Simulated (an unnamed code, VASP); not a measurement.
Two plane-wave programs on WSeS

```
W S Se
1.0
     3.22151    0.00000    0.00000
    -1.61076    2.78991    0.00000
     0.00000    0.00000   24.02202
W S Se
2 2 2
Direct
  0.00000 0.00000 0.25887
  0.00000 0.00000 0.52866
  0.33333 0.66667 0.32308
  0.66667 0.33333 0.59287
  0.33333 0.66667 0.18733
  0.66667 0.33333 0.45712
```

Alike in both runs: task single point; functional PBE; dispersion D3(BJ); k mesh 9 × 9 × 1; occupations gaussian, width 0.05 eV; no spin polarisation.

```csv
,VASP,unnamed code
version,VASP 6.6.1,unnamed code
potentials or method,"VASP PAW PBE potentials, release 64 (W_sv, S, Se), cutoff 400 eV","scalar-relativistic, plane waves, PAW"
valence electrons in the cell,52,72
```

The unnamed code gave:

| Item | Value |
| --- | --- |
| gap on the k mesh at the Fermi level (eV) | 1.15 |
| least direct gap on the mesh (eV) | 1.16 |
| rms of the force components (eV/Å) | 0.019 |

Q: Which values does VASP return?

A: gap on the k mesh at the Fermi level (eV): 1.18; least direct gap on the mesh (eV): 1.19; rms of the force components (eV/Å): 0.028.

VASP's potentials hold 52 valence electrons a cell and the unnamed code's 72, so a difference there can come from the potentials and not from the codes.

Spin-orbit coupling is off throughout.

Cost of the runs:

- unnamed code: 6.7 s of wall time on 1 thread of an Intel Xeon 6975P-C (Granite Rapids), started by `dft run input.yaml --threads 1 --pin off --max-ram 3072MiB --backend cpu --events-out ev --progress --plain --runs-dir out`.

Each run was timed once on a shared host, so it is rough. A run may also have computed things that aren't shown. The unnamed code was a development build.
